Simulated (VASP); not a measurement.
# ZnSe (Cm) in VASP: single point with PBE

Aim: the single point of ZnSe with PBE.

All numbers are computed with VASP 6.6.1; they aren't measurements. Logs are shortened: lines on timing, memory, paths and dates and some standing lists are left out, and cuts for length are marked.

## (1) The cell of the first run

Symmetry: Cm, No. 8, monoclinic system. The conventional cell has a = 6.944 Å, b = 4.009 Å, c = 4.009 Å, α = 90.00°, β = 125.26°, γ = 90.00°. Zn (site symmetry m) has 4 Se at 2.39 to 2.52 Å within 3.2 Å. Within 3.2 Å of Se (site symmetry m) lie 4 Zn at 2.39 to 2.52 Å.

## (2) Single point, PBE

INCAR reads:

```
SYSTEM = ZnSe
PREC = Accurate ; ENCUT = 500
EDIFF = 1E-6 ; ISMEAR = 0
SIGMA = 0.01 ; LREAL = .FALSE.
LASPH = .TRUE. ; NELM = 120
ALGO = Normal ; ISIF = 2
LWAVE = .FALSE. ; LCHARG = .FALSE.
GGA = PE ; NBANDS = 16
GGA_COMPAT = .FALSE.
```

KPOINTS reads:

```
Automatic mesh
0
G
  2 2 2
  0 0 0
```

POSCAR reads:

```
ZnSe
1.0
    0.0000000000      2.8350000000      2.8350000000
    2.8350000000      0.0000000000      2.8350000000
    2.8350000000      2.8350000000      0.0000000000
Zn Se
1 1
Direct
    0.0000000000      0.0000000000      0.0000000000
    0.2500000000      0.2500000000      0.2700000000
```

Potentials or basis: VASP PAW PBE potentials, release 64 (Zn, Se).

Launch:

```
cat potpaw_PBE.64/Zn/POTCAR potpaw_PBE.64/Se/POTCAR > POTCAR
mpirun -np 1 vasp_std > vasp.out
```

OUTCAR:

```text
SYSTEM = ZnSe
   PREC = Accurate
   ENCUT = 500
   EDIFF = 1E-6
   ISMEAR = 0
   LREAL = .FALSE.
   LASPH = .TRUE.
   NELM = 120
   ISIF = 2
   GGA = PE

 ion  position               nearest neighbor table
   1  0.000  0.000  0.000-   2 2.39   2 2.46   2 2.46   2 2.52
   2  0.250  0.250  0.270-   1 2.39   1 2.46   1 2.46   1 2.52

  LATTYP: Found a face centered cubic cell.
 ALAT       =     5.6700000000

  Lattice vectors:

 A1 = (   0.0000000000,   2.8350000000,   2.8350000000)
 A2 = (   2.8350000000,   0.0000000000,   2.8350000000)
 A3 = (   2.8350000000,   2.8350000000,   0.0000000000)

Analysis of symmetry for initial positions (statically):
=====================================================================
 Subroutine PRICEL returns:
 Original cell was already a primitive cell.

 Routine SETGRP: Setting up the symmetry group for a
 face centered cubic supercell.

 Subroutine GETGRP returns: Found  2 space group operations
 (whereof  2 operations were pure point group operations)
 out of a pool of 48 trial point group operations.

The static configuration has the point symmetry C_1h.

Analysis of symmetry for dynamics (positions and initial velocities):
=====================================================================
 Subroutine PRICEL returns:
 Original cell was already a primitive cell.

 Routine SETGRP: Setting up the symmetry group for a
 face centered cubic supercell.

 Subroutine GETGRP returns: Found  2 space group operations
 (whereof  2 operations were pure point group operations)
 out of a pool of 48 trial point group operations.

The dynamic configuration has the point symmetry C_1h.

 Subroutine INISYM returns: Found  2 space group operations
 (whereof  2 operations are pure point group operations),
 and found     1 'primitive' translations

----------------------------------------------------------------------------------------

                                     Primitive cell

  volume of cell :      45.5711

  direct lattice vectors                    reciprocal lattice vectors
     0.000000000  2.835000000  2.835000000    -0.176366843  0.176366843  0.176366843
     2.835000000  0.000000000  2.835000000     0.176366843 -0.176366843  0.176366843
     2.835000000  2.835000000  0.000000000     0.176366843  0.176366843 -0.176366843

  length of vectors
     4.009295449  4.009295449  4.009295449     0.305476333  0.305476333  0.305476333

  position of ions in fractional coordinates (direct lattice)
     0.000000000  0.000000000  0.000000000
     0.250000000  0.250000000  0.270000000

  ion indices of the primitive-cell ions
   primitive index   ion index
                 1           1
                 2           2

----------------------------------------------------------------------------------------

 KPOINTS: Automatic mesh

Automatic generation of k-mesh.
 Grid dimensions read from file:
 generate k-points for:    2    2    2

 Generating k-lattice:

  Cartesian coordinates                     Fractional coordinates (reciprocal lattice)
    -0.088183422  0.088183422  0.088183422     0.500000000  0.000000000  0.000000000
     0.088183422 -0.088183422  0.088183422     0.000000000  0.500000000  0.000000000
     0.088183422  0.088183422 -0.088183422     0.000000000  0.000000000  0.500000000

  Length of vectors
     0.152738166  0.152738166  0.152738166

  Shift w.r.t. Gamma in fractional coordinates (k-lattice)
     0.000000000  0.000000000  0.000000000

 Subroutine IBZKPT returns following result:
 ===========================================

 Found      6 irreducible k-points:

 Following reciprocal coordinates:
            Coordinates               Weight
  0.000000  0.000000  0.000000      1.000000
  0.500000  0.000000  0.000000      2.000000
  0.000000  0.000000  0.500000      1.000000
  0.500000  0.500000  0.500000      1.000000
  0.500000  0.500000  0.000000      1.000000
  0.000000  0.500000  0.500000      2.000000
   k-points           NKPTS =      6   k-points in BZ     NKDIM =      6   number of bands    NBANDS=     16
   number of dos      NEDOS =    301   number of ions     NIONS =      2
   total plane-waves  NPLWV =  27000
   dimension x,y,z NGX =    30 NGY =   30 NGZ =   30
   dimension x,y,z NGXF=    60 NGYF=   60 NGZF=   60
   ions per type =               1   1
   NGX,Y,Z   is equivalent  to a cutoff of  12.44, 12.44, 12.44 a.u.
   NGXF,Y,Z  is equivalent  to a cutoff of  24.88, 24.88, 24.88 a.u.
 SYSTEM =  ZnSe
   PREC   = accura    normal or accurate (medium, high low for compatibility)
   ISTART =      0    job   : 0-new  1-cont  2-samecut
   ICHARG =      2    charge: 1-file 2-atom 10-const
   ISPIN  =      1    spin polarized calculation?
   LNONCOLLINEAR =      F non collinear calculations
   LSORBIT =      F    spin-orbit coupling
   LASPH  =      T    aspherical Exc in radial PAW
   ENCUT  =  500.0 eV  36.75 Ry    6.06 a.u.   7.31  7.31  7.31*2*pi/ulx,y,z
   NELM   =    120;   NELMIN=  2; NELMDL= -5     # of ELM steps
   EDIFF  = 0.1E-05   stopping-criterion for ELM
   LREAL  =      F    real-space projection
   EDIFFG = 0.1E-04   stopping-criterion for IOM
   NSW    =      0    number of steps for IOM
   IBRION =     -1    ionic relax: 0-MD 1-quasi-New 2-CG
   NFREE  =      0    steps in history (QN), initial steepest desc. (CG)
   ISIF   =      2    stress and relaxation
   ISYM   =      2    0-nonsym 1-usesym 2-fastsym
   POTIM  = 0.5000    time-step for ionic-motion
   TEBEG  =    0.0;   TEEND  =   0.0 temperature during run
   PSTRESS=    0.0 pullay stress
   NELECT =      18.0000    total number of electrons
   NUPDOWN=      -1.0000    fix difference up-down
   EMIN   =  10.00;   EMAX   =-10.00  energy-range for DOS
   EFERMI =   0.00;   METHOD = LEGACY
   ISMEAR =     0;   SIGMA  =   0.01  broadening in eV -4-tet -1-fermi 0-gaus
   EFERMI_NEDOS =   21; number of points for ismear=-14 and -15
   IALGO  =     38    algorithm
   IMIX   =      4    mixing-type and parameters
     AMIX     =   0.40;   BMIX     =  1.00
     AMIX_MAG =   1.60;   BMIX_MAG =  1.00
  volume/ion in A,a.u.               =      22.79       153.76
  Fermi-wavevector in a.u.,A,eV,Ry     =   1.201165  2.269872 19.630444  1.442797
  Thomas-Fermi vector in A             =   2.336981
   LORBIT       =      0    0 simple, 1 ext, 2 COOP (PROOUT), +10 PAW based schemes
   GGA     = PE    functional components
   LHFCALC =     F    Hartree Fock is set to
   AEXX    =    0.0000 exact exchange contribution
   IVDW    =     0    specifies the selected vdW correction
   LEPSILON=     F    determine dielectric tensor
   LRPA    =     F    only Hartree local field effects (RPA)
 non-spin polarized calculation
 Gauss-broadening in eV      SIGMA  =   0.01
  energy-cutoff  :      500.00
  volume of cell :       45.57
 maximum number of plane-waves:      1170
 NGX is ok and might be reduce to    30
   NGX = 15   NGY = 15   NGZ = 15

 number of electron      18.0000012 magnetization

 Free energy of the ion-electron system (eV)
  ---------------------------------------------------
  ext. energy  EPLUGINS =         0.00000000
  ---------------------------------------------------
  free energy    TOTEN  =        -4.53204747 eV

  energy without entropy =       -4.53204747  energy(sigma->0) =       -4.53204747

 E-fermi :   2.0949     XC(G=0):  -9.1493

 val. band max:        2.0233129133   @ k =   0.0000   0.0000   0.0000
 cond. band min:       3.0945643955   @ k =   0.0000   0.0000   0.0000
 fundamental gap:      1.0712514822
 Fermi energy:         2.0948825837

 k-point     1 :       0.0000    0.0000    0.0000
  band No.  band energies     occupation
      1     -11.2657      2.00000
      2      -5.0274      2.00000
      3      -4.9917      2.00000
      4      -4.9569      2.00000
      5      -4.6605      2.00000
      6      -4.6605      2.00000
[... 8 lines left out ...]
     15      13.2016      0.00000
     16      13.2044      0.00000

 k-point     2 :       0.5000    0.0000    0.0000
  band No.  band energies     occupation
      1     -10.4400      2.00000
      2      -4.9235      2.00000
      3      -4.9045      2.00000
      4      -4.6453      2.00000
      5      -4.6380      2.00000
      6      -4.4841      2.00000
[... 8 lines left out ...]
     15      14.7343      0.00000
     16      15.0313      0.00000

 k-point     3 :       0.0000    0.0000    0.5000
  band No.  band energies     occupation
      1     -10.4153      2.00000
      2      -4.8855      2.00000
      3      -4.8797      2.00000
      4      -4.6443      2.00000
      5      -4.6415      2.00000
      6      -4.4963      2.00000
[... 8 lines left out ...]
     15      14.7443      0.00000
     16      14.9337      0.00000

 k-point     4 :       0.5000    0.5000    0.5000
  band No.  band energies     occupation
      1     -10.4642      2.00000
      2      -4.9476      2.00000
      3      -4.9334      2.00000
      4      -4.6430      2.00000
      5      -4.6380      2.00000
      6      -4.4790      2.00000
[... 8 lines left out ...]
     15      14.8435      0.00000
     16      14.9974      0.00000

 k-point     5 :       0.5000    0.5000    0.0000
  band No.  band energies     occupation
      1     -10.1563      2.00000
      2      -4.9481      2.00000
      3      -4.7632      2.00000
      4      -4.7522      2.00000
      5      -4.6141      2.00000
      6      -4.4587      2.00000
[... 8 lines left out ...]
     15      15.7264      0.00000
     16      16.2111      0.00000

 k-point     6 :       0.0000    0.5000    0.5000
  band No.  band energies     occupation
      1     -10.1587      2.00000
      2      -4.9456      2.00000
      3      -4.7838      2.00000
      4      -4.7319      2.00000
      5      -4.6140      2.00000
      6      -4.4587      2.00000
[... 8 lines left out ...]
     15      15.7234      0.00000
     16      16.1788      0.00000

------------------------ aborting loop because EDIFF is reached ----------------------------------------

  FORCE on cell =-STRESS in cart. coord.  units (eV):
  Direction    XX          YY          ZZ          XY          YZ          ZX
  --------------------------------------------------------------------------------------
  -------------------------------------------------------------------------------------
  Total        2.3476951      2.3476951      2.3717154      0.0752484     -0.2919958     -0.2919958
  in kB       82.5397401     82.5397401     83.3842379      2.6455649    -10.2659231    -10.2659226
  external PRESSURE =      82.8212394 kB  Pullay stress =       0.0000000 kB

 VOLUME and BASIS-vectors are now :
 -----------------------------------------------------------------------------
  energy-cutoff  :      500.00
  volume of cell :       45.57
      direct lattice vectors                 reciprocal lattice vectors
     0.000000000  2.835000000  2.835000000    -0.176366843  0.176366843  0.176366843
     2.835000000  0.000000000  2.835000000     0.176366843 -0.176366843  0.176366843
     2.835000000  2.835000000  0.000000000     0.176366843  0.176366843 -0.176366843

 POSITION                                       TOTAL-FORCE (eV/Angst)
 -----------------------------------------------------------------------------------
      0.00000      0.00000      0.00000         0.323265      0.323265     -0.073615
      1.47420      1.47420      1.41750        -0.323265     -0.323265      0.073615
 -----------------------------------------------------------------------------------
    total drift:                                0.000010      0.000010     -0.000007

  FREE ENERGIE OF THE ION-ELECTRON SYSTEM (eV)
  ---------------------------------------------------
  free  energy   TOTEN  =        -4.5320474733 eV

  energy  without entropy=       -4.5320474733  energy(sigma->0) =       -4.53204747
```

It took 9.3 s on 1 thread of AMD EPYC 7R13 (Zen 3), shared host; peak memory 0.13 GiB.

What came out:

```
Free energy            : -4.5320 eV
Pressure               : 8.3 GPa
Largest force          : 0.463 eV/Å
Band gap on the k mesh : 1.07 eV, direct
```

Forces on the atoms (eV/Å):
```
Zn   0.323  0.323 -0.074
Se  -0.323 -0.323  0.074
```

Caveat: the k points lie up to 0.96 Å⁻¹ apart.
